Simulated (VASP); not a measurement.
# NdH2 (Fm-3m) in VASP: a series of runs

NdH2 is run at these levels: PBEsol; tasks: single point.

All numbers are computed with VASP 6.6.1; they aren't measurements. Logs are shortened: lines on timing, memory, paths and dates and some standing lists are left out, and cuts for length are marked.

## 1. The cell of the first run

Symmetry: Fm-3m, No. 225, cubic system. Conventional cell: a = 5.358 Å, b = 5.358 Å, c = 5.358 Å, α = 90.00°, β = 90.00°, γ = 90.00°. Nd (site symmetry m-3m) has 8 H at 2.32 Å within 3.1 Å. H (site symmetry -43m) has 4 Nd at 2.32 Å and 6 H at 2.68 Å within 3.1 Å.

## 2. Single point, PBEsol, collinear spin, ferromagnetic start

Contents of INCAR:

```
SYSTEM = NdH2
PREC = Accurate
ENCUT = 520
EDIFF = 1E-6
ISMEAR = -1
SIGMA = 0.05
LREAL = .False.
LASPH = .True.
NELM = 150
ALGO = Normal
ISIF = 2
LWAVE = .False.
LCHARG = .True.
ISPIN = 2
MAGMOM = 3 0 0
LORBIT = 11
LMAXMIX = 6
GGA = PS
LELF = .True.
LVHAR = .True.
NBANDS = 19
```

Contents of KPOINTS:

```
regular mesh
0
Gamma
  8 8 8
  0 0 0
```

Contents of POSCAR:

```
NdH2
1.0
    0.0000000000      2.6791680073      2.6791680073
    2.6791680073      0.0000000000      2.6791680073
    2.6791680073      2.6791680073      0.0000000000
Nd H
1 2
Direct
    0.0000000000      0.0000000000      0.0000000000
    0.7500000000      0.7500000000      0.7500000000
    0.2500000000      0.2500000000      0.2500000000
```

Potentials or basis: VASP PAW PBE potentials, release 64 (Nd, H).

The run is started by

```
$ cat potpaw_PBE.64/Nd/POTCAR potpaw_PBE.64/H/POTCAR > POTCAR
$ mpirun -np 1 vasp_std > vasp.out
```

OUTCAR:

```text
SYSTEM = NdH2
   PREC = Accurate
   ENCUT = 520
   EDIFF = 1E-6
   ISMEAR = -1
   LREAL = .False.
   LASPH = .True.
   NELM = 150
   ISIF = 2
   ISPIN = 2
   LORBIT = 11
   GGA = PS

 ion  position               nearest neighbor table
   1  0.000  0.000  0.000-
   2  0.750  0.750  0.750-
   3  0.250  0.250  0.250-

  LATTYP: Found a face centered cubic cell.
 ALAT       =     5.3583360146

  Lattice vectors:

 A1 = (   0.0000000000,   2.6791680073,   2.6791680073)
 A2 = (   2.6791680073,   0.0000000000,   2.6791680073)
 A3 = (   2.6791680073,   2.6791680073,   0.0000000000)

Analysis of symmetry for initial positions (statically):
=====================================================================
 Subroutine PRICEL returns:
 Original cell was already a primitive cell.

 Routine SETGRP: Setting up the symmetry group for a
 face centered cubic supercell.

 Subroutine GETGRP returns: Found 48 space group operations
 (whereof 48 operations were pure point group operations)
 out of a pool of 48 trial point group operations.

The static configuration has the point symmetry O_h .

Analysis of symmetry for dynamics (positions and initial velocities):
=====================================================================
 Subroutine PRICEL returns:
 Original cell was already a primitive cell.

 Routine SETGRP: Setting up the symmetry group for a
 face centered cubic supercell.

 Subroutine GETGRP returns: Found 48 space group operations
 (whereof 48 operations were pure point group operations)
 out of a pool of 48 trial point group operations.

The dynamic configuration has the point symmetry O_h .

Analysis of structural, dynamic, and magnetic symmetry:
=====================================================================
 Subroutine PRICEL returns:
 Original cell was already a primitive cell.

 Routine SETGRP: Setting up the symmetry group for a
 face centered cubic supercell.

 Subroutine GETGRP returns: Found 48 space group operations
 (whereof 48 operations were pure point group operations)
 out of a pool of 48 trial point group operations.

The overall configuration has the point symmetry O_h .

 Subroutine INISYM returns: Found 48 space group operations
 (whereof 48 operations are pure point group operations),
 and found     1 'primitive' translations

----------------------------------------------------------------------------------------

                                     Primitive cell

  volume of cell :      38.4618

  direct lattice vectors                    reciprocal lattice vectors
     0.000000000  2.679168007  2.679168007    -0.186625101  0.186625101  0.186625101
     2.679168007  0.000000000  2.679168007     0.186625101 -0.186625101  0.186625101
     2.679168007  2.679168007  0.000000000     0.186625101  0.186625101 -0.186625101

  length of vectors
     3.788915732  3.788915732  3.788915732     0.323244157  0.323244157  0.323244157

  position of ions in fractional coordinates (direct lattice)
     0.000000000  0.000000000  0.000000000
     0.750000000  0.750000000  0.750000000
     0.250000000  0.250000000  0.250000000

  ion indices of the primitive-cell ions
   primitive index   ion index
                 1           1
                 2           2
                 3           3

----------------------------------------------------------------------------------------

 KPOINTS: regular mesh

Automatic generation of k-mesh.
 Grid dimensions read from file:
 generate k-points for:    8    8    8

 Generating k-lattice:

  Cartesian coordinates                     Fractional coordinates (reciprocal lattice)
    -0.023328138  0.023328138  0.023328138     0.125000000  0.000000000  0.000000000
     0.023328138 -0.023328138  0.023328138     0.000000000  0.125000000  0.000000000
     0.023328138  0.023328138 -0.023328138     0.000000000  0.000000000  0.125000000

  Length of vectors
     0.040405520  0.040405520  0.040405520

  Shift w.r.t. Gamma in fractional coordinates (k-lattice)
     0.000000000  0.000000000  0.000000000

 Subroutine IBZKPT returns following result:
 ===========================================

 Found     29 irreducible k-points:

 Following reciprocal coordinates:
            Coordinates               Weight
  0.000000  0.000000  0.000000      1.000000
  0.125000  0.000000  0.000000      8.000000
  0.250000  0.000000  0.000000      8.000000
  0.375000  0.000000  0.000000      8.000000
  0.500000  0.000000  0.000000      4.000000
  0.125000  0.125000  0.000000      6.000000
[... 16 lines left out ...]
  0.500000  0.250000  0.125000     48.000000
 -0.375000  0.250000  0.125000     24.000000
 [... further k-points ...]
   k-points           NKPTS =     29   k-points in BZ     NKDIM =     29   number of bands    NBANDS=     19
   number of dos      NEDOS =    301   number of ions     NIONS =      3
   total plane-waves  NPLWV =  21952
   dimension x,y,z NGX =    28 NGY =   28 NGZ =   28
   dimension x,y,z NGXF=    56 NGYF=   56 NGZF=   56
   ions per type =               1   2
   NGX,Y,Z   is equivalent  to a cutoff of  12.29, 12.29, 12.29 a.u.
   NGXF,Y,Z  is equivalent  to a cutoff of  24.57, 24.57, 24.57 a.u.
 SYSTEM =  NdH2
   PREC   = accura    normal or accurate (medium, high low for compatibility)
   ISTART =      0    job   : 0-new  1-cont  2-samecut
   ICHARG =      2    charge: 1-file 2-atom 10-const
   ISPIN  =      2    spin polarized calculation?
   LNONCOLLINEAR =      F non collinear calculations
   LSORBIT =      F    spin-orbit coupling
   LASPH  =      T    aspherical Exc in radial PAW
   ENCUT  =  520.0 eV  38.22 Ry    6.18 a.u.   7.04  7.04  7.04*2*pi/ulx,y,z
   NELM   =    150;   NELMIN=  2; NELMDL= -5     # of ELM steps
   EDIFF  = 0.1E-05   stopping-criterion for ELM
   LREAL  =      F    real-space projection
   EDIFFG = 0.1E-04   stopping-criterion for IOM
   NSW    =      0    number of steps for IOM
   IBRION =     -1    ionic relax: 0-MD 1-quasi-New 2-CG
   NFREE  =      0    steps in history (QN), initial steepest desc. (CG)
   ISIF   =      2    stress and relaxation
   ISYM   =      2    0-nonsym 1-usesym 2-fastsym
   POTIM  = 0.5000    time-step for ionic-motion
   TEBEG  =    0.0;   TEEND  =   0.0 temperature during run
   PSTRESS=    0.0 pullay stress
   NELECT =      16.0000    total number of electrons
   NUPDOWN=      -1.0000    fix difference up-down
   EMIN   =  10.00;   EMAX   =-10.00  energy-range for DOS
   EFERMI =   0.00;   METHOD = LEGACY
   ISMEAR =    -1;   SIGMA  =   0.05  broadening in eV -4-tet -1-fermi 0-gaus
   EFERMI_NEDOS =   21; number of points for ismear=-14 and -15
   IALGO  =     38    algorithm
   IMIX   =      4    mixing-type and parameters
     AMIX     =   0.40;   BMIX     =  1.00
     AMIX_MAG =   1.60;   BMIX_MAG =  1.00
  volume/ion in A,a.u.               =      12.82        86.52
  Fermi-wavevector in a.u.,A,eV,Ry     =   1.222095  2.309424 20.320513  1.493516
  Thomas-Fermi vector in A             =   2.357254
   LORBIT       =     11    0 simple, 1 ext, 2 COOP (PROOUT), +10 PAW based schemes
   GGA     = PS    functional components
   LHFCALC =     F    Hartree Fock is set to
   AEXX    =    0.0000 exact exchange contribution
   IVDW    =     0    specifies the selected vdW correction
   LEPSILON=     F    determine dielectric tensor
   LRPA    =     F    only Hartree local field effects (RPA)
 spin polarized calculation
  energy-cutoff  :      520.00
  volume of cell :       38.46
 maximum number of plane-waves:      1056
   NGX = 15   NGY = 15   NGZ = 15

 number of electron      16.0000002 magnetization       3.7111225

 Free energy of the ion-electron system (eV)
  ---------------------------------------------------
  ext. energy  EPLUGINS =         0.00000000
  ---------------------------------------------------
  free energy    TOTEN  =       -15.36796206 eV

  energy without entropy =      -15.34670628  energy(sigma->0) =      -15.35733417

 E-fermi :   4.0357     XC(G=0): -10.2505

 val. band max:        4.0243717333   @ k =   0.2500   0.1250   0.0000
 cond. band min:       4.0434303322   @ k =   0.3750   0.0000   0.0000
 fundamental gap:      0.0190585989
 Fermi energy:         4.0357353777

 spin component 1

 k-point     1 :       0.0000    0.0000    0.0000
  band No.  band energies     occupation
      1     -33.0616      1.00000
      2     -13.8352      1.00000
      3     -13.8352      1.00000
      4     -13.8352      1.00000
      5      -2.8680      1.00000
      6       1.9543      1.00000
[... 11 lines left out ...]
     18       7.9811      0.00000
     19      12.5853      0.00000

 k-point     2 :       0.1250    0.0000    0.0000
  band No.  band energies     occupation
      1     -33.0471      1.00000
      2     -14.0007      1.00000
      3     -13.8529      1.00000
      4     -13.8529      1.00000
      5      -2.4927      1.00000
      6       1.4938      1.00000
[... 11 lines left out ...]
     18       7.7993      0.00000
     19      11.7603      0.00000

 k-point     3 :       0.2500    0.0000    0.0000
  band No.  band energies     occupation
      1     -33.0122      1.00000
      2     -14.3734      1.00000
      3     -13.8953      1.00000
      4     -13.8953      1.00000
      5      -1.6888      1.00000
      6       0.9197      1.00000
[... 434 lines left out ...]
      1     -32.9576      1.00000
      2     -14.6404      1.00000
      3     -14.1991      1.00000
      4     -14.0046      1.00000
      5      -0.4499      1.00000
      6       0.5402      1.00000
[... 11 lines left out ...]
     18      11.4836      0.00000
     19      12.2169      0.00000

 k-point    24 :      -0.3750    0.2500    0.1250
  band No.  band energies     occupation
      1     -32.9458      1.00000
      2     -14.7116      1.00000
      3     -14.2416      1.00000
      4     -14.0314      1.00000
      5      -0.5051      1.00000
      6       0.9330      1.00000
[... 11 lines left out ...]
     18      11.1326      0.00000
     19      11.8133      0.00000

 [... further k-points ...]

 spin component 2

 k-point     1 :       0.0000    0.0000    0.0000
  band No.  band energies     occupation
      1     -31.5464      1.00000
      2     -12.6285      1.00000
      3     -12.6285      1.00000
      4     -12.6285      1.00000
      5      -2.4360      1.00000
      6       2.2056      1.00000
[... 11 lines left out ...]
     18       8.8085      0.00000
     19      13.4685      0.00000

 k-point     2 :       0.1250    0.0000    0.0000
  band No.  band energies     occupation
      1     -31.5303      1.00000
      2     -12.8137      1.00000
      3     -12.6477      1.00000
      4     -12.6477      1.00000
      5      -2.0563      1.00000
      6       1.7145      1.00000
[... 11 lines left out ...]
     18       8.6566      0.00000
     19      12.6914      0.00000

 k-point     3 :       0.2500    0.0000    0.0000
  band No.  band energies     occupation
      1     -31.4911      1.00000
      2     -13.2266      1.00000
      3     -12.6939      1.00000
      4     -12.6939      1.00000
      5      -1.2842      1.00000
      6       1.1538      1.00000
[... 434 lines left out ...]
      1     -31.4298      1.00000
      2     -13.5205      1.00000
      3     -13.0321      1.00000
      4     -12.8130      1.00000
      5      -0.1507      1.00000
      6       0.8245      1.00000
[... 11 lines left out ...]
     18      12.2619      0.00000
     19      13.0034      0.00000

 k-point    24 :      -0.3750    0.2500    0.1250
  band No.  band energies     occupation
      1     -31.4165      1.00000
      2     -13.5974      1.00000
      3     -13.0810      1.00000
      4     -12.8418      1.00000
      5      -0.2374      1.00000
      6       1.2209      1.00000
[... 11 lines left out ...]
     18      11.9615      0.00000
     19      12.7662      0.00000

 [... further k-points ...]

------------------------ aborting loop because EDIFF is reached ----------------------------------------

  FORCE on cell =-STRESS in cart. coord.  units (eV):
  Direction    XX          YY          ZZ          XY          YZ          ZX
  --------------------------------------------------------------------------------------
  -------------------------------------------------------------------------------------
  Total        0.5170096      0.5170096      0.5170096      0.0000000      0.0000000      0.0000000
  in kB       21.5367092     21.5367092     21.5367092      0.0000000      0.0000000      0.0000000
  external PRESSURE =      21.5367092 kB  Pullay stress =       0.0000000 kB

 VOLUME and BASIS-vectors are now :
 -----------------------------------------------------------------------------
  energy-cutoff  :      520.00
  volume of cell :       38.46
      direct lattice vectors                 reciprocal lattice vectors
     0.000000000  2.679168007  2.679168007    -0.186625101  0.186625101  0.186625101
     2.679168007  0.000000000  2.679168007     0.186625101 -0.186625101  0.186625101
     2.679168007  2.679168007  0.000000000     0.186625101  0.186625101 -0.186625101

 POSITION                                       TOTAL-FORCE (eV/Angst)
 -----------------------------------------------------------------------------------
      0.00000      0.00000      0.00000        -0.000000      0.000000     -0.000000
      4.01875      4.01875      4.01875         0.000000      0.000000      0.000000
      1.33958      1.33958      1.33958        -0.000000     -0.000000     -0.000000
 -----------------------------------------------------------------------------------
    total drift:                               -0.000000     -0.000000      0.000000

  FREE ENERGIE OF THE ION-ELECTRON SYSTEM (eV)
  ---------------------------------------------------
  free  energy   TOTEN  =       -15.3679620611 eV

  energy  without entropy=      -15.3467062804  energy(sigma->0) =      -15.35733417

 total charge

# of ion       s       p       d       f       tot
--------------------------------------------------
    1        1.983   5.425   0.492   3.211  11.110
    2        0.548   0.006   0.000   0.000   0.553
    3        0.548   0.006   0.000   0.000   0.553
--------------------------------------------------
tot          3.079   5.436   0.492   3.211  12.217

 magnetization (x)

# of ion       s       p       d       f       tot
--------------------------------------------------
    1       -0.008  -0.103   0.119   3.122   3.129
    2       -0.018   0.002   0.000   0.000  -0.016
    3       -0.018   0.002   0.000   0.000  -0.016
--------------------------------------------------
tot         -0.044  -0.099   0.119   3.122   3.098
```

Wall time 70 s (1 thread of Intel Xeon Platinum 8259CL at 2.50GHz (Skylake/Cascade Lake), shared host); peak memory 0.2 GiB.

Results:

```yaml
Free_energy: -15.3680 eV
Pressure: 2.2 GPa
Net_moment: 3.71 μB per cell
Site_moments: Nd +3.13; H -0.02 μB
Valence_electrons_inside_the_program's_atomic_spheres: Nd 11.11; H 0.55
```

Caveat: the magnetic or orbital state may not be the lowest; the PAW data sets were made with another functional, which shifts forces and pressure a little; spin-orbit coupling is left out, which moves the levels of the heavy elements; semilocal functionals describe open f shells poorly, which spoils levels, moments and volumes. The state reached can hang on the start; a lower one may exist.

## 3. Single point, PBEsol, collinear spin, ferromagnetic start

This run uses another cell than the first one, of 13.09 Å³/atom.

Contents of INCAR:

```
PREC     = Accurate       # precision mode
ENCUT    = 520            # plane-wave cutoff, eV
EDIFF    = 1E-6           # SCF threshold, eV
ISMEAR   = -1             # smearing method
SIGMA    = 0.05           # smearing width, eV
LREAL    = False          # projectors in reciprocal space
LASPH    = True           # aspherical terms in the spheres
NELM     = 150            # most SCF steps
ALGO     = Normal         # electronic algorithm
ISIF     = 2              # what is computed and relaxed
LWAVE    = False          # write WAVECAR
LCHARG   = True           # write CHGCAR
ISPIN    = 2              # spin polarisation
MAGMOM   = 3 0 0          # initial moments
LORBIT   = 11             # projections on sites
LMAXMIX  = 6              # l up to which the mixer works
GGA      = PS             # functional
LELF     = True           # ELF
LVHAR    = True         
NBANDS   = 19             # bands
```

Contents of KPOINTS:

```
Automatic mesh
0
Gamma
  8 8 8
```

Contents of POSCAR:

```
NdH2
1.0
    0.0000000000      2.6980360093      2.6980360093
    2.6980360093      0.0000000000      2.6980360093
    2.6980360093      2.6980360093      0.0000000000
Nd H
1 2
Direct
    0.0000000000      0.0000000000      0.0000000000
    0.7500000000      0.7500000000      0.7500000000
    0.2500000000      0.2500000000      0.2500000000
```

Potentials or basis: VASP PAW PBE potentials, release 64 (Nd, H).

The run is started by

```
$ cat potpaw_PBE.64/Nd/POTCAR potpaw_PBE.64/H/POTCAR > POTCAR
$ mpirun -np 1 vasp_std > vasp.out
```

It took 73 s on 1 thread of Intel Xeon Platinum 8259CL at 2.50GHz (Skylake/Cascade Lake), shared host; peak memory 0.19 GiB.

The run converged. Its results:

```yaml
Free_energy: -15.3776 eV
Pressure: 1.1 GPa
Net_moment: 3.73 μB per cell
Site_moments: Nd +3.14; H -0.02 μB
Valence_electrons_inside_the_program's_atomic_spheres: Nd 11.11; H 0.55
```

Levels at points of the mesh, in eV from the Fermi level:
Spin up:
```
           k point  band 7  band 8  band 9  band 10  band 11  band 12  band 13  band 14
(0.00, 0.00, 0.00)   -0.11   -0.11   -0.11     0.15     0.15     0.15     1.28     1.28
(0.50, 0.00, 0.00)   -0.35   -0.35   -0.11     0.02     0.35     0.35     0.75     1.27
(0.50, 0.50, 0.00)   -1.88   -0.33   -0.33    -0.33     0.33     0.33     0.61     0.64
```
Spin down:
```csv
k point,band 2,band 3,band 4,band 5,band 6,band 7,band 8,band 9,band 10,band 11
"(0.00, 0.00, 0.00)",-16.72,-16.72,-16.72,-6.44,-1.81,1.85,1.85,1.85,1.91,1.91
"(0.50, 0.00, 0.00)",-17.77,-16.84,-16.84,-5.05,-2.18,1.66,2.00,2.00,2.07,2.07
"(0.50, 0.50, 0.00)",-17.76,-17.04,-17.04,-4.53,-2.19,-0.96,2.07,2.08,2.08,2.33
```

Caveat: the magnetic or orbital state may not be the lowest; the PAW data sets were made with another functional, which shifts forces and pressure a little; spin-orbit coupling is left out, which moves the levels of the heavy elements; semilocal functionals describe open f shells poorly, which spoils levels, moments and volumes. The state reached can hang on the start; a lower one may exist.
